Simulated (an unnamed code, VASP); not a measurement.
**One calculation of Zn2CdSe, two programs**

```
Zn Cd Se
1.0
     3.94182    0.00000    0.00000
    -1.97091    3.41372    0.00000
     0.00000    0.00000    7.05342
Zn Cd Se
2 1 1
Direct
  0.00000 0.00000 0.24754
  0.00000 0.00000 0.75246
  0.00000 0.00000 0.00000
  0.00000 0.00000 0.50000
```

Alike in both runs: task relaxation of cell and atoms; functional PBE; k mesh 6 × 6 × 4; occupations gaussian, width 0.1 eV; no spin polarisation.

|  | VASP | unnamed code |
| --- | --- | --- |
| version | VASP 6.6.1 | unnamed code |
| potentials or method | VASP PAW PBE potentials, release 64 (Zn, Cd, Se), cutoff 600 eV | scalar-relativistic, plane waves, PAW |
| valence electrons in the cell | 42 | 60 |

```csv
,VASP,unnamed code,unnamed code less VASP
"gap on the k mesh at the Fermi level, each at its own relaxed structure (eV)",none,none,-
relaxed volume (Å³/atom),20.11,20.43,+0.319
relaxed cell length with the largest relative difference (Å),11.252,11.456,+0.2043
```

A gap of «none» marks a metal or a gap that the smearing closes. VASP's potentials hold 42 valence electrons a cell and the unnamed code's 60, so a difference there can come from the potentials and not from the codes.

Noted on VASP's run: the volume moved by over 15 %.

How long it took:

- unnamed code: 169 s of wall time on 1 thread of an Arm Neoverse V1, started by `dft run input.yaml --threads 1 --pin off --max-ram 2560MiB --backend cpu --events-out ev --progress --plain --runs-dir out`.

Each run was timed once on a host shared with other jobs, which can slow it. The unnamed code's time covers its whole relaxation, of 29 steps. The unnamed code was a development build.
